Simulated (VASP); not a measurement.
# MgO (Fm-3m) in VASP: single point with LDA

Aim: the single point of MgO with LDA.

Everything below comes from runs of VASP 6.6.1. Logs are shortened: lines on timing, memory, paths and dates and some standing lists are left out, and cuts for length are marked.

### Step 1. The cell of the first run

The structure is cubic, space group Fm-3m (No. 225). Conventional cell: a = 4.016 Å, b = 4.016 Å, c = 4.016 Å, α = 90.00°, β = 90.00°, γ = 90.00°. Within 2.7 Å of Mg (site symmetry m-3m) lie 6 O at 2.01 Å. O (site symmetry m-3m) has 6 Mg at 2.01 Å within 2.7 Å.

### Step 2. Single point, LDA

INCAR reads:

```
SYSTEM = MgO
PREC = Accurate ; ENCUT = 840
EDIFF = 1E-6 ; ISMEAR = 0
SIGMA = 0.02 ; LREAL = .False.
LASPH = .True. ; NELM = 120
ALGO = Normal ; ISIF = 2
LWAVE = .False. ; LCHARG = .True.
LELF = .True. ; LVHAR = .True.
NBANDS = 15 ; GGA_COMPAT = .False.
```

KPOINTS reads:

```
regular mesh
0
Gamma
  10 10 10
  0 0 0
```

POSCAR reads:

```
MgO
1.0
    0.0000000000      2.0078697509      2.0078697509
    2.0078697509      0.0000000000      2.0078697509
    2.0078697509      2.0078697509      0.0000000000
Mg O
1 1
Direct
    0.0000000000      0.0000000000      0.0000000000
    0.5000000000      0.5000000000      0.5000000000
```

Potentials or basis: VASP PAW LDA potentials, release 64 (Mg_sv, O).

Launch:

```sh
$ cat potpaw_LDA.64/Mg_sv/POTCAR potpaw_LDA.64/O/POTCAR > POTCAR
$ mpirun -np 1 vasp_std > vasp.out
```

OUTCAR:

```text
SYSTEM = MgO
   PREC = Accurate
   ENCUT = 840
   EDIFF = 1E-6
   ISMEAR = 0
   LREAL = .False.
   LASPH = .True.
   NELM = 120
   ISIF = 2

 ion  position               nearest neighbor table
   1  0.000  0.000  0.000-   2 2.01   2 2.01   2 2.01   2 2.01   2 2.01   2 2.01
   2  0.500  0.500  0.500-   1 2.01   1 2.01   1 2.01   1 2.01   1 2.01   1 2.01

  LATTYP: Found a face centered cubic cell.
 ALAT       =     4.0157395018

  Lattice vectors:

 A1 = (   0.0000000000,   2.0078697509,   2.0078697509)
 A2 = (   2.0078697509,   0.0000000000,   2.0078697509)
 A3 = (   2.0078697509,   2.0078697509,   0.0000000000)

Analysis of symmetry for initial positions (statically):
=====================================================================
 Subroutine PRICEL returns:
 Original cell was already a primitive cell.

 Routine SETGRP: Setting up the symmetry group for a
 face centered cubic supercell.

 Subroutine GETGRP returns: Found 48 space group operations
 (whereof 48 operations were pure point group operations)
 out of a pool of 48 trial point group operations.

The static configuration has the point symmetry O_h .

Analysis of symmetry for dynamics (positions and initial velocities):
=====================================================================
 Subroutine PRICEL returns:
 Original cell was already a primitive cell.

 Routine SETGRP: Setting up the symmetry group for a
 face centered cubic supercell.

 Subroutine GETGRP returns: Found 48 space group operations
 (whereof 48 operations were pure point group operations)
 out of a pool of 48 trial point group operations.

The dynamic configuration has the point symmetry O_h .

 Subroutine INISYM returns: Found 48 space group operations
 (whereof 48 operations are pure point group operations),
 and found     1 'primitive' translations

----------------------------------------------------------------------------------------

                                     Primitive cell

  volume of cell :      16.1896

  direct lattice vectors                    reciprocal lattice vectors
     0.000000000  2.007869751  2.007869751    -0.249020137  0.249020137  0.249020137
     2.007869751  0.000000000  2.007869751     0.249020137 -0.249020137  0.249020137
     2.007869751  2.007869751  0.000000000     0.249020137  0.249020137 -0.249020137

  length of vectors
     2.839556633  2.839556633  2.839556633     0.431315529  0.431315529  0.431315529

  position of ions in fractional coordinates (direct lattice)
     0.000000000  0.000000000  0.000000000
     0.500000000  0.500000000  0.500000000

  ion indices of the primitive-cell ions
   primitive index   ion index
                 1           1
                 2           2

----------------------------------------------------------------------------------------

 KPOINTS: regular mesh

Automatic generation of k-mesh.
 Grid dimensions read from file:
 generate k-points for:   10   10   10

 Generating k-lattice:

  Cartesian coordinates                     Fractional coordinates (reciprocal lattice)
    -0.024902014  0.024902014  0.024902014     0.100000000  0.000000000  0.000000000
     0.024902014 -0.024902014  0.024902014     0.000000000  0.100000000  0.000000000
     0.024902014  0.024902014 -0.024902014     0.000000000  0.000000000  0.100000000

  Length of vectors
     0.043131553  0.043131553  0.043131553

  Shift w.r.t. Gamma in fractional coordinates (k-lattice)
     0.000000000  0.000000000  0.000000000

 Subroutine IBZKPT returns following result:
 ===========================================

 Found     47 irreducible k-points:

 Following reciprocal coordinates:
            Coordinates               Weight
  0.000000  0.000000  0.000000      1.000000
  0.100000  0.000000  0.000000      8.000000
  0.200000  0.000000  0.000000      8.000000
  0.300000  0.000000  0.000000      8.000000
  0.400000  0.000000  0.000000      8.000000
  0.500000  0.000000  0.000000      4.000000
[... 16 lines left out ...]
  0.300000  0.300000  0.000000      6.000000
  0.400000  0.300000  0.000000     24.000000
 [... further k-points ...]
   k-points           NKPTS =     47   k-points in BZ     NKDIM =     47   number of bands    NBANDS=     15
   number of dos      NEDOS =    301   number of ions     NIONS =      2
   total plane-waves  NPLWV =  21952
   dimension x,y,z NGX =    28 NGY =   28 NGZ =   28
   dimension x,y,z NGXF=    56 NGYF=   56 NGZF=   56
   ions per type =               1   1
   NGX,Y,Z   is equivalent  to a cutoff of  16.39, 16.39, 16.39 a.u.
   NGXF,Y,Z  is equivalent  to a cutoff of  32.79, 32.79, 32.79 a.u.
 SYSTEM =  MgO
   PREC   = accura    normal or accurate (medium, high low for compatibility)
   ISTART =      0    job   : 0-new  1-cont  2-samecut
   ICHARG =      2    charge: 1-file 2-atom 10-const
   ISPIN  =      1    spin polarized calculation?
   LNONCOLLINEAR =      F non collinear calculations
   LSORBIT =      F    spin-orbit coupling
   LASPH  =      T    aspherical Exc in radial PAW
   ENCUT  =  840.0 eV  61.74 Ry    7.86 a.u.   6.71  6.71  6.71*2*pi/ulx,y,z
   NELM   =    120;   NELMIN=  2; NELMDL= -5     # of ELM steps
   EDIFF  = 0.1E-05   stopping-criterion for ELM
   LREAL  =      F    real-space projection
   EDIFFG = 0.1E-04   stopping-criterion for IOM
   NSW    =      0    number of steps for IOM
   IBRION =     -1    ionic relax: 0-MD 1-quasi-New 2-CG
   NFREE  =      0    steps in history (QN), initial steepest desc. (CG)
   ISIF   =      2    stress and relaxation
   ISYM   =      2    0-nonsym 1-usesym 2-fastsym
   POTIM  = 0.5000    time-step for ionic-motion
   TEBEG  =    0.0;   TEEND  =   0.0 temperature during run
   PSTRESS=    0.0 pullay stress
   NELECT =      16.0000    total number of electrons
   NUPDOWN=      -1.0000    fix difference up-down
   EMIN   =  10.00;   EMAX   =-10.00  energy-range for DOS
   EFERMI =   0.00;   METHOD = LEGACY
   ISMEAR =     0;   SIGMA  =   0.02  broadening in eV -4-tet -1-fermi 0-gaus
   EFERMI_NEDOS =   21; number of points for ismear=-14 and -15
   IALGO  =     38    algorithm
   IMIX   =      4    mixing-type and parameters
     AMIX     =   0.40;   BMIX     =  1.00
     AMIX_MAG =   1.60;   BMIX_MAG =  1.00
  volume/ion in A,a.u.               =       8.09        54.63
  Fermi-wavevector in a.u.,A,eV,Ry     =   1.630682  3.081542 36.179578  2.659124
  Thomas-Fermi vector in A             =   2.722943
   LORBIT       =      0    0 simple, 1 ext, 2 COOP (PROOUT), +10 PAW based schemes
   GGA     = CA    functional components
   LHFCALC =     F    Hartree Fock is set to
   AEXX    =    0.0000 exact exchange contribution
   IVDW    =     0    specifies the selected vdW correction
   LEPSILON=     F    determine dielectric tensor
   LRPA    =     F    only Hartree local field effects (RPA)
 non-spin polarized calculation
 Gauss-broadening in eV      SIGMA  =   0.02
  energy-cutoff  :      840.00
  volume of cell :       16.19
 maximum number of plane-waves:       934
   NGX = 13   NGY = 13   NGZ = 13

 number of electron      15.9999997 magnetization

 Free energy of the ion-electron system (eV)
  ---------------------------------------------------
  ext. energy  EPLUGINS =         0.00000000
  ---------------------------------------------------
  free energy    TOTEN  =       -13.10160615 eV

  energy without entropy =      -13.10160615  energy(sigma->0) =      -13.10160615

 E-fermi :   3.7808     XC(G=0): -12.6946

 val. band max:        3.7016422618   @ k =   0.0000   0.0000   0.0000
 cond. band min:       9.8927124026   @ k =   0.0000   0.0000   0.0000
 fundamental gap:      6.1910701408
 Fermi energy:         3.7807972917

 k-point     1 :       0.0000    0.0000    0.0000
  band No.  band energies     occupation
      1     -67.2083      2.00000
      2     -34.6453      2.00000
      3     -34.6453      2.00000
      4     -34.6453      2.00000
      5     -14.0908      2.00000
      6       3.7016      2.00000
      7       3.7016      2.00000
      8       3.7016      2.00000
      9       9.8927      0.00000
     10      20.0016      0.00000
     11      20.0016      0.00000
     12      20.0016      0.00000
     13      24.4288      0.00000
     14      26.2375      0.00000
     15      26.2375      0.00000

 k-point     2 :       0.1000    0.0000    0.0000
  band No.  band energies     occupation
      1     -67.2067      2.00000
      2     -34.6612      2.00000
      3     -34.6469      2.00000
      4     -34.6469      2.00000
      5     -13.9466      2.00000
      6       3.0129      2.00000
      7       3.6124      2.00000
      8       3.6124      2.00000
      9      10.4951      0.00000
     10      18.7360      0.00000
     11      20.2971      0.00000
     12      20.2971      0.00000
     13      25.6844      0.00000
     14      25.6844      0.00000
     15      26.3149      0.00000

 k-point     3 :       0.2000    0.0000    0.0000
  band No.  band energies     occupation
      1     -67.2018      2.00000
      2     -34.7024      2.00000
      3     -34.6506      2.00000
      4     -34.6506      2.00000
      5     -13.5466      2.00000
      6       1.5287      2.00000
      7       3.3875      2.00000
      8       3.3875      2.00000
      9      11.6269      0.00000
     10      17.3005      0.00000
     11      20.9617      0.00000
     12      20.9617      0.00000
     13      25.0654      0.00000
     14      25.0654      0.00000
     15      28.0134      0.00000

 k-point     4 :       0.3000    0.0000    0.0000
  band No.  band energies     occupation
      1     -67.1955      2.00000
      2     -34.7525      2.00000
      3     -34.6552      2.00000
      4     -34.6552      2.00000
      5     -12.9963      2.00000
      6      -0.0331      2.00000
      7       3.1249      2.00000
      8       3.1249      2.00000
      9      12.3288      0.00000
     10      16.9572      0.00000
     11      21.3462      0.00000
     12      21.3462      0.00000
     13      25.4923      0.00000
     14      25.4923      0.00000
     15      27.4918      0.00000
[... 307 lines left out ...]
 k-point    22 :      -0.2000    0.2000    0.0000
  band No.  band energies     occupation
      1     -67.1937      2.00000
      2     -34.7433      2.00000
      3     -34.6849      2.00000
      4     -34.6535      2.00000
      5     -12.8445      2.00000
      6       0.2004      2.00000
      7       2.0948      2.00000
      8       3.1069      2.00000
      9      13.4987      0.00000
     10      16.1574      0.00000
     11      20.1915      0.00000
     12      22.9474      0.00000
     13      22.9485      0.00000
     14      26.4578      0.00000
     15      30.7841      0.00000

 k-point    23 :       0.3000    0.3000    0.0000
  band No.  band energies     occupation
      1     -67.1913      2.00000
      2     -34.7387      2.00000
      3     -34.6793      2.00000
      4     -34.6793      2.00000
      5     -12.7571      2.00000
      6       0.1197      2.00000
      7       2.5950      2.00000
      8       2.5950      2.00000
      9      14.0272      0.00000
     10      14.1403      0.00000
     11      19.4759      0.00000
     12      23.1041      0.00000
     13      23.1041      0.00000
     14      29.1541      0.00000
     15      33.8318      0.00000

 k-point    24 :       0.4000    0.3000    0.0000
  band No.  band energies     occupation
      1     -67.1875      2.00000
      2     -34.7581      2.00000
      3     -34.6895      2.00000
      4     -34.6848      2.00000
      5     -12.4221      2.00000
      6      -0.4012      2.00000
      7       2.1570      2.00000
      8       2.4203      2.00000
      9      13.7943      0.00000
     10      14.8780      0.00000
     11      18.6151      0.00000
     12      23.4946      0.00000
     13      23.7359      0.00000
     14      30.0435      0.00000
     15      33.3954      0.00000

 [... further k-points ...]
[... 5 lines left out ...]
  --------------------------------------------------------------------------------------
  -------------------------------------------------------------------------------------
  Total        2.3954767      2.3954767      2.3954767      0.0000000      0.0000000      0.0000000
  in kB      237.0641761    237.0641761    237.0641761      0.0000000      0.0000000      0.0000000
  external PRESSURE =     237.0641761 kB  Pullay stress =       0.0000000 kB

 VOLUME and BASIS-vectors are now :
 -----------------------------------------------------------------------------
  energy-cutoff  :      840.00
  volume of cell :       16.19
      direct lattice vectors                 reciprocal lattice vectors
     0.000000000  2.007869751  2.007869751    -0.249020137  0.249020137  0.249020137
     2.007869751  0.000000000  2.007869751     0.249020137 -0.249020137  0.249020137
     2.007869751  2.007869751  0.000000000     0.249020137  0.249020137 -0.249020137

 POSITION                                       TOTAL-FORCE (eV/Angst)
 -----------------------------------------------------------------------------------
      0.00000      0.00000      0.00000         0.000000      0.000000      0.000000
      2.00787      2.00787      2.00787         0.000000     -0.000000      0.000000
 -----------------------------------------------------------------------------------
    total drift:                                0.000000      0.000000      0.000000

  FREE ENERGIE OF THE ION-ELECTRON SYSTEM (eV)
  ---------------------------------------------------
  free  energy   TOTEN  =       -13.1016061488 eV

  energy  without entropy=      -13.1016061488  energy(sigma->0) =      -13.10160615
```

It took 20 s on 1 thread of AMD EPYC 7R13 (Zen 3), shared host; peak memory 0.12 GiB.

What came out:

```
Free energy            : -13.1016 eV
Pressure               : 23.7 GPa
Band gap on the k mesh : 6.19 eV
```

Levels at points of the mesh, in eV from the valence-band top:
```csv
k point,band 5,band 6,band 7,band 8,band 9,band 10,band 11,band 12
"(0.00, 0.00, 0.00)",-17.79,0.00,0.00,0.00,6.19,16.30,16.30,16.30
"(0.50, 0.00, 0.00)",-15.98,-5.37,-0.85,-0.85,8.67,14.06,17.51,17.51
"(0.50, 0.50, 0.00)",-15.73,-4.73,-1.57,-1.57,9.00,11.36,14.47,20.90
```

Caveat: the cell stands under pressure. A hybrid or GW would open this gap; LDA tends to underestimate it.
